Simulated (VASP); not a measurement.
A run of VASP 6.6.1:

INCAR

```
SYSTEM = CuI
PREC = Accurate
ENCUT = 600
EDIFF = 1E-6
ISMEAR = 0
SIGMA = 0.02
LREAL = .False.
LASPH = .True.
NELM = 120
ALGO = Normal
ISIF = 2
LWAVE = .False.
LCHARG = .False.
GGA = PE
IVDW = 12
NBANDS = 16
GGA_COMPAT = .False.
```

Contents of KPOINTS:

```
regular mesh
0
Gamma
  8 8 8
  0 0 0
```

Contents of POSCAR:

```
CuI
1.0
    0.0000000000      2.9847552729      2.9847552729
    2.9847552729      0.0000000000      2.9847552729
    2.9847552729      2.9847552729      0.0000000000
Cu I
1 1
Direct
    0.2500000000      0.2500000000      0.2500000000
    0.0000000000      0.0000000000      0.0000000000
```

Potentials or basis: VASP PAW PBE potentials, release 64 (Cu, I).

The run is started by

```bash
$ cat potpaw_PBE.64/Cu/POTCAR potpaw_PBE.64/I/POTCAR > POTCAR
$ mpirun -np 1 vasp_std > vasp.out
```

Hardware: 1 thread of Intel(R) Xeon(R) Processor (Emerald Rapids), on a shared host.

Q: How long does it take, and how much memory?

A: It took 69 s on 1 thread of Intel(R) Xeon(R) Processor (Emerald Rapids), on a shared host, peak memory 0.22 GiB. Counts: scf iterations 14, k points 29.
